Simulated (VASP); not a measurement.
# Cs2KYF6 (P1) in VASP: a series of runs

Cs2KYF6 is run at these levels: LDA; tasks: single point.

All numbers are computed with VASP 6.6.1; they aren't measurements. Logs are shortened: lines on timing, memory, paths and dates and some standing lists are left out, and cuts for length are marked.

**1. The cell of the first run**

The typed cell holds 40 atoms: a = 9.445 Å, b = 9.445 Å, c = 9.445 Å, α = 90.00°, β = 90.00°, γ = 90.00°.

**2. Single point, LDA**

Contents of INCAR:

```
  ALGO = Normal
  EDIFF = 1E-7
  ENCUT = 520
  GGA = CA
  ISIF = 2
  ISMEAR = -1
  LASPH = True
  LCHARG = True
  LELF = True
  LREAL = Auto
  LVHAR = True
  LWAVE = False
  NBANDS = 186
  NELM = 80
  PREC = Accurate
  SIGMA = 0.05
```

Contents of KPOINTS:

```
k-points
0
Gamma
  1 1 1
```

Contents of POSCAR:

```
Cs2KYF6
1.0
    9.4450000000      0.0000000000      0.0000000000
    0.0000000000      9.4450000000      0.0000000000
    0.0000000000      0.0000000000      9.4450000000
K Cs Y F
4 8 4 24
Direct
    0.5194494442      0.4710322922      0.5315934357
    0.0172154579     -0.0088194812      0.4679195341
    0.0259714134      0.4975013235      0.0114663843
    0.5071572260      0.0066596083      0.0061619905
    0.2357331922      0.2520592906      0.2401058761
    0.7437056644      0.7573319217      0.7348226575
    0.7653890948      0.7576707253      0.2192271043
    0.2551191106      0.2407834833      0.7564637374
    0.7443620963      0.2397670725      0.7459078878
    0.2223928004      0.7362943356      0.2734462679
    0.2458231869      0.7652408682      0.7561461091
    0.7835680254      0.2318051879      0.2672736898
    0.0084700900      0.0019163579     -0.0135309688
    0.4975542615      0.5045950238      0.0164107994
    0.5041079936      0.0086924299      0.4924722075
   -0.0007940709      0.4881524616      0.5034092112
    0.2161778719      0.5232080466      0.5557120169
    0.4968025410      0.2271042880      0.4928533616
    0.7826892536      0.4768766543      0.4715934357
    0.4974060349      0.7835150873      0.5271889889
    0.4278030704      0.5059925887      0.2188883007
    0.5347697194      0.4984224457      0.7842456326
    0.7170672313      0.0080677607      0.4640232927
   -0.0412493383      0.7104817364      0.4496559026
    0.2786024352      0.0207093700      0.4781577554
    0.0030068819      0.2592588671      0.5167178401
    0.0071784013     -0.0333933298      0.2165484383
   -0.0290947591      0.0186341980      0.7575542615
    0.7194600318      0.4697194283      0.0363684489
    0.0035892006      0.2222657491      0.0364107994
    0.2799470619      0.5755108523     -0.0329274749
   -0.0148967708      0.7830598200     -0.0286818422
   -0.0353202753      0.4991529910      0.7269348862
    0.0556167284      0.4622339862      0.2871360508
    0.2291159344      0.0127157226     -0.0270407623
    0.5474219164      0.7231445209      0.0138909476
    0.7905452620      0.0207411329     -0.0173213340
    0.4604129169      0.2835150873     -0.0251667549
    0.5152885124      0.0154049762      0.7316146109
    0.4992059291     -0.0008364214      0.2663843303
```

Potentials or basis: VASP PAW LDA potentials, release 64 (K_sv, Cs_sv, Y_sv, F).

Launch:

```
> cat potpaw_LDA.64/K_sv/POTCAR potpaw_LDA.64/Cs_sv/POTCAR potpaw_LDA.64/Y_sv/POTCAR potpaw_LDA.64/F/POTCAR > POTCAR
> mpirun -np 1 vasp_gam > vasp.out
```

OUTCAR:

```text
EDIFF = 1E-7
   ENCUT = 520
   GGA = CA
   ISIF = 2
   ISMEAR = -1
   LASPH = True
   LREAL = Auto
   NELM = 80
   PREC = Accurate

 ion  position               nearest neighbor table
   1  0.519  0.471  0.532-  18 2.34  22 2.40  19 2.55
   2  0.017  0.991  0.468-  27 2.39  25 2.49  26 2.58  24 2.71  28 2.78  23 2.84
   3  0.026  0.498  0.011-  31 2.54  30 2.62  34 2.64  33 2.75  32 2.75
   4  0.507  0.007  0.006-  40 2.46  39 2.60  35 2.65  38 2.67  37 2.69  36 2.71
   5  0.236  0.252  0.240-
   6  0.744  0.757  0.735-
   7  0.765  0.758  0.219-
   8  0.255  0.241  0.756-
   9  0.744  0.240  0.746-
  10  0.222  0.736  0.273-
  11  0.246  0.765  0.756-
  12  0.784  0.232  0.267-
  13  0.008  0.002  0.986-  37 2.07  32 2.08  35 2.09  30 2.13  28 2.20  27 2.20
  14  0.498  0.505  0.016-  21 2.02  36 2.12  29 2.13  38 2.15  31 2.21  22 2.22
  15  0.504  0.009  0.492-  23 2.03  18 2.06  25 2.14  40 2.14  20 2.15  39 2.26
  16  0.999  0.488  0.503-  19 2.07  34 2.13  17 2.13  33 2.14  26 2.17  24 2.19
  17  0.216  0.523  0.556-  16 2.13
  18  0.497  0.227  0.493-  15 2.06   1 2.34
  19  0.783  0.477  0.472-  16 2.07   1 2.55
  20  0.497  0.784  0.527-  15 2.15
[... 6 lines left out ...]
  27  0.007  0.967  0.217-  13 2.20   2 2.39
  28  0.971  0.019  0.758-  13 2.20   2 2.78
  29  0.719  0.470  0.036-  14 2.13
  30  0.004  0.222  0.036-  13 2.13   3 2.62
  31  0.280  0.576  0.967-  14 2.21   3 2.54
  32  0.985  0.783  0.971-  13 2.08   3 2.75
  33  0.965  0.499  0.727-  16 2.14   3 2.75
  34  0.056  0.462  0.287-  16 2.13   3 2.64
  35  0.229  0.013  0.973-  13 2.09   4 2.65
  36  0.547  0.723  0.014-  14 2.12   4 2.71
  37  0.791  0.021  0.983-  13 2.07   4 2.69
  38  0.460  0.284  0.975-  14 2.15   4 2.67
  39  0.515  0.015  0.732-  15 2.26   4 2.60
  40  0.499  0.999  0.266-  15 2.14   4 2.46

  LATTYP: Found a simple cubic cell.
 ALAT       =     9.4450000000

  Lattice vectors:

 A1 = (   9.4450000000,   0.0000000000,   0.0000000000)
 A2 = (   0.0000000000,   9.4450000000,   0.0000000000)
 A3 = (   0.0000000000,   0.0000000000,   9.4450000000)

Analysis of symmetry for initial positions (statically):
=====================================================================
 Subroutine PRICEL returns:
 Original cell was already a primitive cell.

 Routine SETGRP: Setting up the symmetry group for a
 simple cubic supercell.

 Subroutine GETGRP returns: Found  1 space group operations
[... 171 lines left out ...]
   EDIFFG = 0.1E-05   stopping-criterion for IOM
   NSW    =      0    number of steps for IOM
   IBRION =     -1    ionic relax: 0-MD 1-quasi-New 2-CG
   NFREE  =      0    steps in history (QN), initial steepest desc. (CG)
   ISIF   =      2    stress and relaxation
   ISYM   =      2    0-nonsym 1-usesym 2-fastsym
   POTIM  = 0.5000    time-step for ionic-motion
   TEBEG  =    0.0;   TEEND  =   0.0 temperature during run
   PSTRESS=    0.0 pullay stress
   NELECT =     320.0000    total number of electrons
   NUPDOWN=      -1.0000    fix difference up-down
   EMIN   =  10.00;   EMAX   =-10.00  energy-range for DOS
   EFERMI =   0.00;   METHOD = LEGACY
   ISMEAR =    -1;   SIGMA  =   0.05  broadening in eV -4-tet -1-fermi 0-gaus
   EFERMI_NEDOS =   21; number of points for ismear=-14 and -15
   IALGO  =     38    algorithm
   IMIX   =      4    mixing-type and parameters
     AMIX     =   0.40;   BMIX     =  1.00
     AMIX_MAG =   1.60;   BMIX_MAG =  1.00
  volume/ion in A,a.u.               =      21.06       142.15
  Fermi-wavevector in a.u.,A,eV,Ry     =   1.185558  2.240380 19.123643  1.405548
  Thomas-Fermi vector in A             =   2.321749
   LORBIT       =      0    0 simple, 1 ext, 2 COOP (PROOUT), +10 PAW based schemes
   GGA     = CA    functional components
   LHFCALC =     F    Hartree Fock is set to
   AEXX    =    0.0000 exact exchange contribution
   IVDW    =     0    specifies the selected vdW correction
   LEPSILON=     F    determine dielectric tensor
   LRPA    =     F    only Hartree local field effects (RPA)
 non-spin polarized calculation
  energy-cutoff  :      520.00
  volume of cell :      842.57
 maximum number of plane-waves:     11372
 NGX is ok and might be reduce to    70
   NGX = 35   NGY = 35   NGZ = 35

 number of electron     319.9999955 magnetization

 Free energy of the ion-electron system (eV)
  ---------------------------------------------------
  ext. energy  EPLUGINS =         0.00000000
  ---------------------------------------------------
  free energy    TOTEN  =      -229.40186082 eV

  energy without entropy =     -229.40186082  energy(sigma->0) =     -229.40186082

 E-fermi :  -1.1529     XC(G=0):  -9.0354

 val. band max:       -2.4650110153   @ k =   0.0000   0.0000   0.0000
 cond. band min:       3.4528278616   @ k =   0.0000   0.0000   0.0000
 fundamental gap:      5.9178388769
 Fermi energy:        -1.1529245069

 k-point     1 :       0.0000    0.0000    0.0000
  band No.  band energies     occupation
      1     -40.0880      2.00000
      2     -40.0712      2.00000
      3     -39.8863      2.00000
      4     -39.8518      2.00000
      5     -28.2714      2.00000
      6     -27.9691      2.00000
[... 164 lines left out ...]
    171       5.5247      0.00000
    172       5.5776      0.00000
 [bands above 172 left out]

------------------------ aborting loop because EDIFF is reached ----------------------------------------

  FORCE on cell =-STRESS in cart. coord.  units (eV):
  Direction    XX          YY          ZZ          XY          YZ          ZX
  --------------------------------------------------------------------------------------
  -------------------------------------------------------------------------------------
  Total       -0.1380137     -4.0477556     -6.8403978      0.9166300      0.4629540     -0.9536866
  in kB       -0.2624382     -7.6969556    -13.0072670      1.7430054      0.8803239     -1.8134701
  external PRESSURE =      -6.9888869 kB  Pullay stress =       0.0000000 kB

 VOLUME and BASIS-vectors are now :
 -----------------------------------------------------------------------------
  energy-cutoff  :      520.00
  volume of cell :      842.57
      direct lattice vectors                 reciprocal lattice vectors
     9.445000000  0.000000000  0.000000000     0.105876125  0.000000000  0.000000000
     0.000000000  9.445000000  0.000000000     0.000000000  0.105876125  0.000000000
     0.000000000  0.000000000  9.445000000     0.000000000  0.000000000  0.105876125

 POSITION                                       TOTAL-FORCE (eV/Angst)
 -----------------------------------------------------------------------------------
      4.90620      4.44890      5.02090        -0.268557      0.923884     -0.362590
      0.16260      9.36170      4.41950        -0.343438      0.039790      0.807441
      0.24530      4.69890      0.10830        -0.431147      0.071625     -0.345071
      4.79010      0.06290      0.05820         0.036519     -0.044774     -0.224142
      2.22650      2.38070      2.26780         0.613994     -0.555044      0.106020
      7.02430      7.15300      6.94040        -0.039638     -0.021264      0.122783
[... 32 lines left out ...]
      4.86690      0.14550      6.91010        -0.075275      0.077443     -0.483830
      4.71500      9.43710      2.51600        -0.008363     -0.024050     -0.094397
 -----------------------------------------------------------------------------------
    total drift:                               -0.002073     -0.021681     -0.016131

  FREE ENERGIE OF THE ION-ELECTRON SYSTEM (eV)
  ---------------------------------------------------
  free  energy   TOTEN  =      -229.4018608179 eV

  energy  without entropy=     -229.4018608179  energy(sigma->0) =     -229.40186082
```

OSZICAR:

```text
N       E                     dE             d eps       ncg     rms          rms(c)
DAV:   1     0.409047487228E+04    0.40905E+04   -0.18259E+05   372   0.171E+03
DAV:   2     0.281511523835E+03   -0.38090E+04   -0.36307E+04   526   0.451E+02
DAV:   3    -0.232706522594E+03   -0.51422E+03   -0.51177E+03   424   0.171E+02
[... 13 lines left out ...]
DAV:  17    -0.229401862298E+03   -0.34951E-06   -0.28985E-05   432   0.143E-02    0.139E-02
DAV:  18    -0.229401861133E+03    0.11647E-05   -0.65268E-06   432   0.863E-03    0.570E-03
DAV:  19    -0.229401860934E+03    0.19954E-06   -0.14699E-06   456   0.383E-03    0.319E-03
DAV:  20    -0.229401860828E+03    0.10603E-06   -0.81644E-07   376   0.327E-03    0.163E-03
DAV:  21    -0.229401860818E+03    0.98553E-08   -0.25260E-07   304   0.177E-03
   1 F= -.22940186E+03 E0= -.22940186E+03  d E =-.161925E-10
```

It took 3.6 min on 1 thread of Intel Xeon Platinum 8559C (Emerald Rapids), shared host; peak memory 0.52 GiB.

Results:

```
Free energy            : -229.4019 eV
Pressure               : -0.7 GPa
Largest force          : 2.158 eV/Å
Band gap on the k mesh : 5.92 eV
```

Forces in eV/Å, atoms in the order of the input:
```
K   -0.269  0.924 -0.363
K   -0.343  0.040  0.807
K   -0.431  0.072 -0.345
K    0.037 -0.045 -0.224
Cs   0.614 -0.555  0.106
Cs  -0.040 -0.021  0.123
Cs  -0.120  0.071  0.112
Cs   0.038  0.045 -0.267
Cs   0.111  0.059  0.181
Cs   0.398  0.018 -0.045
Cs   0.199 -0.022 -0.263
Cs  -0.090  0.106 -0.264
Y   -0.342  0.217 -0.200
Y    0.403 -0.033 -2.120
Y   -1.084 -1.251  0.603
Y    0.345  0.183  0.772
F    0.384  0.070 -0.073
F    0.013  0.706  0.041
F   -1.034 -0.236 -0.200
F   -0.086 -0.270 -0.014
F   -0.382 -0.168  1.571
F   -0.033  0.124  0.219
F    1.752  0.001 -0.043
F    0.374  0.090  0.218
F   -0.525 -0.101  0.067
F    0.020  0.068 -0.207
F    0.002  0.072 -0.418
F    0.467 -0.089  0.106
F    0.354 -0.054  0.400
F    0.192  0.554  0.007
F   -0.046 -0.347  0.219
F    0.055 -0.988  0.060
F   -0.044  0.043  0.283
F   -0.167  0.287 -0.605
F    0.766 -0.006 -0.145
F    0.079  0.569 -0.109
F   -1.293  0.079  0.285
F   -0.190 -0.265  0.302
F   -0.075  0.077 -0.484
F   -0.008 -0.024 -0.094
```

Stress tensor (GPa, compression positive):
```
-0.03  0.17 -0.18
 0.17 -0.77  0.09
-0.18  0.09 -1.30
```

Caveat: the k points lie up to 0.67 Å⁻¹ apart; spin-orbit coupling is left out, which moves the levels of the heavy elements; forces of over 1 eV/Å act on the atoms, so gaps and moduli don't describe the material at rest. A k mesh can miss the band edges.

(Part 1 of 2 ends here.)
